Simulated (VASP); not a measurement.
# BW in VASP: further runs

BW is run at these levels: PBE+D3(BJ); tasks: single point.

All numbers are computed with VASP 6.6.1; they aren't measurements. Logs are shortened: lines on timing, memory, paths and dates and some standing lists are left out, and cuts for length are marked.

## (1) The cell of the first run

The cell holds a sheet with vacuum, 4 atoms: a = 3.694 Å, b = 3.694 Å, c = 31.360 Å, α = 90.00°, β = 90.00°, γ = 120.00°.

## (2) Single point, PBE+D3(BJ)

INCAR

```
ALGO = Normal ; DIPOL = 0.5 0.5 0.287
EDIFF = 1E-6 ; ENCUT = 420
GGA = PE ; GGA_COMPAT = False
IDIPOL = 3 ; ISIF = 2
ISMEAR = 0 ; IVDW = 12
LASPH = True ; LCHARG = False
LDIPOL = True ; LREAL = False
LWAVE = False ; NBANDS = 25
NELM = 120 ; NELMDL = -8
PREC = Accurate ; SIGMA = 0.1
```

KPOINTS

```
k-points
0
Gamma
  12 12 1
```

POSCAR

```
BW
1.0
    3.6944641849      0.0000000000      0.0000000000
   -1.8472320924      3.1994998375      0.0000000000
    0.0000000000      0.0000000000     31.3600000000
B W
2 2
Direct
    0.0000000000      0.0000000000      0.2498324419
    0.0000000000      0.0000000000      0.3241471499
    0.3333333333      0.6666666667      0.2500524653
    0.3333333333      0.6666666667      0.3239271266
```

Potentials or basis: VASP PAW PBE potentials, release 64 (B, W_sv).

Command:

```console
$ cat potpaw_PBE.64/B/POTCAR potpaw_PBE.64/W_sv/POTCAR > POTCAR
$ mpirun -np 1 vasp_std > vasp.out
```

OUTCAR:

```text
EDIFF = 1E-6
   ENCUT = 420
   GGA = PE
   ISIF = 2
   ISMEAR = 0
   IVDW = 12
   LASPH = True
   LREAL = False
   NELM = 120
   NELMDL = -8
   PREC = Accurate
 IVDW          = 12

 ion  position               nearest neighbor table
   1  0.000  0.000  0.250-   3 2.13   3 2.13   3 2.13
   2  0.000  0.000  0.324-   4 2.13   4 2.13   4 2.13
   3  0.333  0.667  0.250-   1 2.13   1 2.13   1 2.13   4 2.32
   4  0.333  0.667  0.324-   2 2.13   2 2.13   2 2.13   3 2.32

  LATTYP: Found a hexagonal cell.
 ALAT       =     3.6944641849
 C/A-ratio  =     8.4883756969

  Lattice vectors:

 A1 = (   3.6944641849,   0.0000000000,   0.0000000000)
 A2 = (  -1.8472320924,   3.1994998375,   0.0000000000)
 A3 = (   0.0000000000,   0.0000000000,  31.3600000000)

Analysis of symmetry for initial positions (statically):
=====================================================================
 Subroutine PRICEL returns:
 Original cell was already a primitive cell.

 Routine SETGRP: Setting up the symmetry group for a
 hexagonal supercell.

 Subroutine GETGRP returns: Found 12 space group operations
 (whereof  6 operations were pure point group operations)
 out of a pool of 24 trial point group operations.

The static configuration has the point symmetry C_3v.
 The point group associated with its full space group is D_3h.

Analysis of symmetry for dynamics (positions and initial velocities):
=====================================================================
 Subroutine PRICEL returns:
 Original cell was already a primitive cell.

 Routine SETGRP: Setting up the symmetry group for a
 hexagonal supercell.

 Subroutine GETGRP returns: Found 12 space group operations
 (whereof  6 operations were pure point group operations)
 out of a pool of 24 trial point group operations.

The dynamic configuration has the point symmetry C_3v.
 The point group associated with its full space group is D_3h.

 Subroutine INISYM returns: Found 12 space group operations
 (whereof  6 operations are pure point group operations),
 and found     1 'primitive' translations

----------------------------------------------------------------------------------------

                                     Primitive cell

  volume of cell :     370.6889

  direct lattice vectors                    reciprocal lattice vectors
     3.694464185  0.000000000  0.000000000     0.270675245  0.156274426  0.000000000
    -1.847232092  3.199499837  0.000000000     0.000000000  0.312548852  0.000000000
     0.000000000  0.000000000 31.360000000     0.000000000  0.000000000  0.031887755

  length of vectors
     3.694464185  3.694464185 31.360000000     0.312548852  0.312548852  0.031887755

  position of ions in fractional coordinates (direct lattice)
     0.000000000  0.000000000  0.249832442
     0.000000000  0.000000000  0.324147150
     0.333333333  0.666666667  0.250052465
     0.333333333  0.666666667  0.323927127

  ion indices of the primitive-cell ions
   primitive index   ion index
                 1           1
                 2           2
                 3           3
                 4           4

----------------------------------------------------------------------------------------

 KPOINTS: k-points

Automatic generation of k-mesh.
 Grid dimensions read from file:
 generate k-points for:   12   12    1

 Generating k-lattice:

  Cartesian coordinates                     Fractional coordinates (reciprocal lattice)
     0.022556270  0.013022869  0.000000000     0.083333333  0.000000000  0.000000000
     0.000000000  0.026045738  0.000000000     0.000000000  0.083333333  0.000000000
     0.000000000  0.000000000  0.031887755     0.000000000  0.000000000  1.000000000

  Length of vectors
     0.026045738  0.026045738  0.031887755

  Shift w.r.t. Gamma in fractional coordinates (k-lattice)
     0.000000000  0.000000000  0.000000000

 Subroutine IBZKPT returns following result:
 ===========================================

 Found     19 irreducible k-points:

 Following reciprocal coordinates:
            Coordinates               Weight
  0.000000  0.000000  0.000000      1.000000
  0.083333  0.000000  0.000000      6.000000
  0.166667  0.000000  0.000000      6.000000
  0.250000  0.000000  0.000000      6.000000
  0.333333  0.000000  0.000000      6.000000
  0.416667  0.000000  0.000000      6.000000
[... 11 lines left out ...]
  0.333333  0.250000  0.000000     12.000000
  0.333333  0.333333  0.000000      2.000000
   k-points           NKPTS =     19   k-points in BZ     NKDIM =     19   number of bands    NBANDS=     25
   number of dos      NEDOS =    301   number of ions     NIONS =      4
   total plane-waves  NPLWV = 164640
   dimension x,y,z NGX =    28 NGY =   28 NGZ =  210
   dimension x,y,z NGXF=    56 NGYF=   56 NGZF=  420
   ions per type =               2   2
   NGX,Y,Z   is equivalent  to a cutoff of  12.60, 12.60, 11.13 a.u.
   NGXF,Y,Z  is equivalent  to a cutoff of  25.20, 25.20, 22.27 a.u.
 SYSTEM =  unknown system
   PREC   = accura    normal or accurate (medium, high low for compatibility)
   ISTART =      0    job   : 0-new  1-cont  2-samecut
   ICHARG =      2    charge: 1-file 2-atom 10-const
   ISPIN  =      1    spin polarized calculation?
   LNONCOLLINEAR =      F non collinear calculations
   LSORBIT =      F    spin-orbit coupling
   LASPH  =      T    aspherical Exc in radial PAW
   ENCUT  =  420.0 eV  30.87 Ry    5.56 a.u.   6.17  6.17 52.40*2*pi/ulx,y,z
   NELM   =    120;   NELMIN=  2; NELMDL= -8     # of ELM steps
   EDIFF  = 0.1E-05   stopping-criterion for ELM
   LREAL  =      F    real-space projection
   EDIFFG = 0.1E-04   stopping-criterion for IOM
   NSW    =      0    number of steps for IOM
   IBRION =     -1    ionic relax: 0-MD 1-quasi-New 2-CG
   NFREE  =      0    steps in history (QN), initial steepest desc. (CG)
   ISIF   =      2    stress and relaxation
   ISYM   =      2    0-nonsym 1-usesym 2-fastsym
   POTIM  = 0.5000    time-step for ionic-motion
   TEBEG  =    0.0;   TEEND  =   0.0 temperature during run
   PSTRESS=    0.0 pullay stress
   NELECT =      34.0000    total number of electrons
   NUPDOWN=      -1.0000    fix difference up-down
   EMIN   =  10.00;   EMAX   =-10.00  energy-range for DOS
   EFERMI =   0.00;   METHOD = LEGACY
   ISMEAR =     0;   SIGMA  =   0.10  broadening in eV -4-tet -1-fermi 0-gaus
   EFERMI_NEDOS =   21; number of points for ismear=-14 and -15
   IALGO  =     38    algorithm
   IMIX   =      4    mixing-type and parameters
     AMIX     =   0.40;   BMIX     =  1.00
     AMIX_MAG =   1.60;   BMIX_MAG =  1.00
  volume/ion in A,a.u.               =      92.67       625.38
  Fermi-wavevector in a.u.,A,eV,Ry     =   0.738297  1.395180  7.416303  0.545083
  Thomas-Fermi vector in A             =   1.832186
   LORBIT       =      0    0 simple, 1 ext, 2 COOP (PROOUT), +10 PAW based schemes
   GGA     = PE    functional components
   LHFCALC =     F    Hartree Fock is set to
   AEXX    =    0.0000 exact exchange contribution
   IVDW    =    12    specifies the selected vdW correction
   LEPSILON=     F    determine dielectric tensor
   LRPA    =     F    only Hartree local field effects (RPA)
 non-spin polarized calculation
 Gauss-broadening in eV      SIGMA  =   0.10
  energy-cutoff  :      420.00
  volume of cell :      370.69
 maximum number of plane-waves:      7302
 NGX is ok and might be reduce to    28
   NGX = 13   NGY = 13   NGZ =105

 dipolmoment           0.000000      0.000000     -0.000027 electrons x Angstroem

 number of electron      33.9999996 magnetization

 dipolmoment           0.000000      0.000000      0.000005 electrons x Angstroem

 Free energy of the ion-electron system (eV)
  ---------------------------------------------------
  ext. energy  EPLUGINS =         0.00000000
  ---------------------------------------------------
  free energy    TOTEN  =       -32.91851759 eV

  energy without entropy =      -32.89994791  energy(sigma->0) =      -32.90923275

 E-fermi :  -2.3072     XC(G=0):  -2.3348

 val. band max:       -2.3188870639   @ k =   0.3333   0.2500   0.0000
 cond. band min:      -2.2895128741   @ k =   0.4167   0.0833   0.0000
 fundamental gap:      0.0293741899
 Fermi energy:        -2.3071617595

 k-point     1 :       0.0000    0.0000    0.0000
  band No.  band energies     occupation
      1     -75.7197      2.00000
      2     -75.5211      2.00000
      3     -40.8410      2.00000
      4     -39.9762      2.00000
      5     -39.9762      2.00000
      6     -39.7533      2.00000
[... 17 lines left out ...]
     24       1.7302      0.00000
     25       2.1838      0.00000

 k-point     2 :       0.0833    0.0000    0.0000
  band No.  band energies     occupation
      1     -75.7196      2.00000
      2     -75.5210      2.00000
      3     -40.8404      2.00000
      4     -39.9811      2.00000
      5     -39.9776      2.00000
      6     -39.7575      2.00000
[... 17 lines left out ...]
     24       1.8306      0.00000
     25       2.2914      0.00000

 k-point     3 :       0.1667    0.0000    0.0000
  band No.  band energies     occupation
      1     -75.7193      2.00000
      2     -75.5207      2.00000
      3     -40.8388      2.00000
      4     -39.9944      2.00000
      5     -39.9815      2.00000
      6     -39.7689      2.00000
[... 17 lines left out ...]
     24       2.1308      0.00000
     25       2.6000      0.00000

 k-point     4 :       0.2500    0.0000    0.0000
  band No.  band energies     occupation
      1     -75.7189      2.00000
      2     -75.5203      2.00000
      3     -40.8365      2.00000
      4     -40.0124      2.00000
      5     -39.9868      2.00000
      6     -39.7845      2.00000
[... 17 lines left out ...]
     24       2.5592      0.00000
     25       2.6311      0.00000

 k-point     5 :       0.3333    0.0000    0.0000
  band No.  band energies     occupation
      1     -75.7184      2.00000
      2     -75.5199      2.00000
      3     -40.8342      2.00000
      4     -40.0304      2.00000
      5     -39.9921      2.00000
      6     -39.8001      2.00000
[... 17 lines left out ...]
     24       2.3451      0.00000
     25       2.6956      0.00000

 k-point     6 :       0.4167    0.0000    0.0000
  band No.  band energies     occupation
      1     -75.7181      2.00000
      2     -75.5197      2.00000
      3     -40.8326      2.00000
      4     -40.0436      2.00000
      5     -39.9960      2.00000
      6     -39.8114      2.00000
[... 17 lines left out ...]
     24       1.3384      0.00000
     25       3.2118      0.00000
[... 253 lines left out ...]
 k-point    16 :       0.4167    0.1667    0.0000
  band No.  band energies     occupation
      1     -75.7179      2.00000
      2     -75.5195      2.00000
      3     -40.8314      2.00000
      4     -40.0431      2.00000
      5     -40.0082      2.00000
      6     -39.8111      2.00000
[... 17 lines left out ...]
     24       1.1807      0.00000
     25       2.9708      0.00000

 k-point    17 :       0.2500    0.2500    0.0000
  band No.  band energies     occupation
      1     -75.7180      2.00000
      2     -75.5196      2.00000
      3     -40.8320      2.00000
      4     -40.0357      2.00000
      5     -40.0101      2.00000
      6     -39.8048      2.00000
[... 17 lines left out ...]
     24       1.6456      0.00000
     25       3.4610      0.00000

 k-point    18 :       0.3333    0.2500    0.0000
  band No.  band energies     occupation
      1     -75.7178      2.00000
      2     -75.5194      2.00000
      3     -40.8311      2.00000
      4     -40.0369      2.00000
      5     -40.0175      2.00000
      6     -39.8058      2.00000
[... 17 lines left out ...]
     24       1.4928      0.00000
     25       2.9861      0.00000

 k-point    19 :       0.3333    0.3333    0.0000
  band No.  band energies     occupation
      1     -75.7178      2.00000
      2     -75.5194      2.00000
      3     -40.8308      2.00000
      4     -40.0305      2.00000
      5     -40.0271      2.00000
      6     -39.7998      2.00000
[... 17 lines left out ...]
     24       1.8075      0.00000
     25       2.8206      0.00000

------------------------ aborting loop because EDIFF is reached ----------------------------------------

 vacuum level on the upper side and lower side of the slab       (xc-potential included)        -0.007        -0.007

 Edisp (eV)   -1.02183

 E8    (eV) :    -0.5027

  FORCE on cell =-STRESS in cart. coord.  units (eV):
  Direction    XX          YY          ZZ          XY          YZ          ZX
  --------------------------------------------------------------------------------------
  -------------------------------------------------------------------------------------
  Total       0.33258     0.33258    -0.53252     0.00000     0.00000     0.00000
  in kB       1.43746     1.43746    -2.30162     0.00000     0.00000     0.00000
  external pressure =        0.19 kB  Pullay stress =        0.00 kB

 VOLUME and BASIS-vectors are now :
 -----------------------------------------------------------------------------
  energy-cutoff  :      420.00
  volume of cell :      370.69
      direct lattice vectors                 reciprocal lattice vectors
     3.694464185  0.000000000  0.000000000     0.270675245  0.156274426  0.000000000
    -1.847232092  3.199499837  0.000000000     0.000000000  0.312548852  0.000000000
     0.000000000  0.000000000 31.360000000     0.000000000  0.000000000  0.031887755

 POSITION                                       TOTAL-FORCE (eV/Angst)
 -----------------------------------------------------------------------------------
      0.00000      0.00000      7.83475        -0.000000      0.000000      0.243009
      0.00000      0.00000     10.16525        -0.000000      0.000000     -0.243009
     -0.00000      2.13300      7.84165         0.000000     -0.000000     -0.024848
     -0.00000      2.13300     10.15835         0.000000     -0.000000      0.024848
 -----------------------------------------------------------------------------------
    total drift:                                0.000002     -0.000001      0.000088

  FREE ENERGIE OF THE ION-ELECTRON SYSTEM (eV)
  ---------------------------------------------------
  free  energy   TOTEN  =       -33.9403496754 eV

  energy  without entropy=      -33.9217799885  energy(sigma->0) =      -33.93106483

 vacuum level on the upper side and lower side of the slab         1.663         1.663
```

Wall time 6.2 min (1 thread of AMD EPYC (Zen 3), shared host); peak memory 0.42 GiB.

Results:

| Quantity | Value |
| --- | --- |
| Free energy | -33.9403 eV |
| Largest force | 0.243 eV/Å |
| Band gap on the k mesh | zero (bands 17 and 18 overlap by 0.89 eV) |
| Dispersion energy per atom | -0.255 eV |

Forces in eV/Å, atoms in the order of the input:
```
B    0.000  0.000  0.243
B    0.000  0.000 -0.243
W    0.000  0.000 -0.025
W    0.000  0.000  0.025
```

Levels at points of the mesh, in eV from the Fermi level:
| k point | band 13 | band 14 | band 15 | band 16 | band 17 | band 18 | band 19 | band 20 | band 21 | band 22 |
| --- | --- | --- | --- | --- | --- | --- | --- | --- | --- | --- |
| (0.00, 0.00, 0.00) | -2.25 | -2.25 | -2.05 | -1.65 | -0.82 | -0.82 | 0.51 | 3.05 | 3.05 | 3.65 |
| (0.50, 0.00, 0.00) | -2.01 | -1.83 | -1.62 | -0.57 | 0.07 | 0.62 | 0.94 | 2.48 | 2.54 | 2.59 |

Caveat: spin-orbit coupling is left out, which moves the levels of the heavy elements.

## (3) Single point, PBE+D3(BJ)

This run uses another cell than the first one.

INCAR

```
SYSTEM = BW
ALGO = Normal
DIPOL = 0.5 0.5 0.500
EDIFF = 1E-6
ENCUT = 420
GGA = PE
GGA_COMPAT = .False.
IDIPOL = 3
ISIF = 2
ISMEAR = 0
IVDW = 12
LASPH = .True.
LCHARG = .True.
LDIPOL = .True.
LELF = .True.
LREAL = .False.
LVACPOTAV = .True.
LVHAR = .True.
LWAVE = .False.
NBANDS = 25
NELM = 120
NELMDL = -8
PREC = Accurate
SIGMA = 0.1
```

KPOINTS

```
k-points
0
Gamma
  6 6 1
  0 0 0
```

POSCAR

```
BW
1.0
    4.3804791400      0.0000000000      0.0000000000
   -2.1902395700      3.7936060700      0.0000000000
    0.0000000000      0.0000000000     18.0000000000
B W
2 2
Direct
    0.0000000000      0.0000000000      0.3950000000
    0.0000000000      0.0000000000      0.6050000000
    0.3333333300      0.6666666700      0.3950000000
    0.3333333300      0.6666666700      0.6050000000
```

Potentials or basis: VASP PAW PBE potentials, release 64 (B, W_sv).

Command:

```console
$ cat potpaw_PBE.64/B/POTCAR potpaw_PBE.64/W_sv/POTCAR > POTCAR
$ mpirun -np 1 vasp_std > vasp.out
```

Run time: 77 s. Hardware: 1 thread of Intel Xeon 8481C, shared host; peak memory 0.32 GiB.

Results (log left out):

| Quantity | Value |
| --- | --- |
| Free energy | -24.6160 eV |
| Largest force | 1.879 eV/Å |
| Band gap on the k mesh | zero (bands 17 and 18 overlap by 0.18 eV) |
| Dispersion energy per atom | -0.169 eV |

Forces on the atoms (eV/Å):
```
B    0.000  0.000 -0.122
B    0.000  0.000  0.122
W    0.000  0.000  1.879
W    0.000  0.000 -1.879
```

Levels at points of the mesh, in eV from the Fermi level:
```tsv
k point	band 15	band 16	band 17	band 18	band 19	band 20
(0.00, 0.00, 0.00)	-0.90	0.07	0.15	0.32	0.32	0.64
(0.50, 0.00, 0.00)	-0.35	-0.34	-0.26	0.17	0.53	0.57
```

Caveat: spin-orbit coupling is left out, which moves the levels of the heavy elements.

The gap in the log of VASP goes by the Fermi energy; the results here count the filled bands.